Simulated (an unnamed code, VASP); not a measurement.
# Two plane-wave programs on CaSe

File POSCAR:

```
CaSe
1.0
    3.6347849189      0.0000000000      0.0000000000
    0.0000000000      3.6347849189      0.0000000000
    0.0000000000      0.0000000000      3.6347849189
Ca Se
1 1
Direct
    0.0000000000      0.0000000000      0.0000000000
    0.5000000000      0.5000000000      0.5000000000
```

INCAR.step1

```
PREC = Accurate
ENCUT = 550
ISMEAR = 1
SIGMA = 0.05
LREAL = F
LASPH = T
NELM = 120
NBANDS = 15
GGA = PE
ALGO = Normal
EDIFF = 1E-5
LWAVE = T
LCHARG = F
GGA_COMPAT = F
```

The input INCAR.step2:

```
PREC = Accurate
ENCUT = 550
EDIFF = 1E-6
ISMEAR = 1
SIGMA = 0.05
LREAL = F
LASPH = T
NELM = 120
ALGO = Normal
ISIF = 2
LWAVE = F
LCHARG = F
METAGGA = R2SCAN
LMIXTAU = T
NBANDS = 15
ISTART = 1
GGA_COMPAT = F
```

The input KPOINTS:

```
Automatic mesh
0
Gamma
  6 6 6
```

Input for the unnamed code:

```yaml
crystal:
  lattice:
    - [3.6347849189, 0.0, 0.0]
    - [0.0, 3.6347849189, 0.0]
    - [0.0, 0.0, 3.6347849189]
  atoms:
    - { symbol: Ca, position: [0.0, 0.0, 0.0] }
    - { symbol: Se, position: [0.5, 0.5, 0.5] }
kpoints:
  mp_grid: { grid: [6, 6, 6] }
hamiltonian:
  xc: r2scan
scf:
  occupations: { method: methfessel_paxton, width: 0.05 }
  n_extra_bands: 4
output:
  forces: true
  stress: true
  eigenvalues: true
```

Alike in both runs: task single point; functional r2SCAN; k mesh 6 × 6 × 6; occupations methfessel-paxton of order 1, width 0.05 eV; no spin polarisation.

```csv
,VASP,unnamed code
version,VASP 6.6.1,unnamed code
potentials or method,"VASP PAW PBE potentials, release 64 (Ca_sv, Se)",plane waves
plane-wave cutoff (eV),550,500
valence electrons in the cell,16,26
```

The unnamed code gave:

| Property | Result |
| --- | --- |
| gap on the k mesh at the Fermi level (eV) | 1.23 |
| pressure (GPa) | 0.0 |

Task: What did VASP give for the same quantities?

Result: gap on the k mesh at the Fermi level (eV): 1.24; pressure (GPa): 0.2.

VASP's potentials were made for PBE, not for r2SCAN. VASP's potentials hold 16 valence electrons a cell and the unnamed code's 26, so a difference there can come from the potentials and not from the codes.

Cost of the runs:

- unnamed code: 1.1 s of wall time on 4 threads of an Arm Neoverse V1, started by `dft run input.yaml --threads 4 --pin off --max-ram 3686MiB --backend cpu --events-out ev --progress --plain --runs-dir out`.

Each run was timed once on a host shared with other jobs, which can slow it. A run may also have computed things that aren't shown. The unnamed code was a development build. These times show the scale of the cost.
